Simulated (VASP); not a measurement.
## Ta2SiO3: single point with PBE

Crystal: Ta2SiO3.

```
Ta Si O
1.0
     0.00000    3.98651    3.31247
     2.73302    0.00000    3.31247
     2.73302    3.98651    0.00000
Ta Si O
2 1 3
Direct
  0.26187 0.26187 0.23813
  0.76187 0.76187 0.73813
  0.11791 0.11791 0.88209
  0.85522 0.85522 0.14478
  0.68882 0.31431 0.68569
  0.31431 0.68882 0.31118
```

The cell was generated, and may not be a known phase.

```
Program                : VASP 6.6.1
Task                   : single point
Functional             : PBE
Potentials or basis    : VASP PAW PBE potentials, release 64 (Ta_pv, Si, O)
Cutoff                 : 600 eV
k mesh                 : 4 × 4 × 4
Occupations            : gaussian, width 0.15 eV
Spin                   : no spin polarisation
Dipole correction      : no
Further INCAR settings : ALGO = Normal; EDIFF = 1e-06; NBANDS = 31
```

```json
{
 "Pressure": "0.3 GPa",
 "Largest force": "0.035 eV/Å",
 "Band gap on the k mesh": "zero (bands 22 and 23 overlap by 0.09 eV)"
}
```

Forces on the atoms (eV/Å):
```
Ta   0.000  0.000 -0.022
Ta   0.000  0.000 -0.022
Si   0.000  0.000  0.035
O    0.000  0.000 -0.024
O    0.000 -0.012  0.016
O    0.000  0.012  0.016
```

Stress tensor (GPa, compression positive):
```
 0.42  0.00  0.00
 0.00 -0.11  0.00
 0.00  0.00  0.46
```

Levels at points of the mesh, in eV from the Fermi level:
```tsv
k point	band 20	band 21	band 22	band 23	band 24	band 25
(0.00, 0.00, 0.00)	-3.42	-1.41	-0.56	0.14	1.03	1.77
(0.50, 0.00, 0.00)	-2.57	-1.39	-0.09	0.61	0.95	1.20
(0.50, 0.50, 0.00)	-1.28	-0.83	-0.74	-0.01	0.68	2.06
(0.50, 0.00, 0.50)	-3.70	-2.93	-2.34	0.37	1.27	2.02
(0.00, 0.50, 0.50)	-1.65	-1.10	-0.91	0.95	0.96	1.95
```

It took 2 min on 1 thread of Intel Xeon 8481C (shared host), peak memory 0.25 GiB.

Caveat: the k points lie up to 0.42 Å⁻¹ apart; spin-orbit coupling is left out, which moves the levels of the heavy elements.
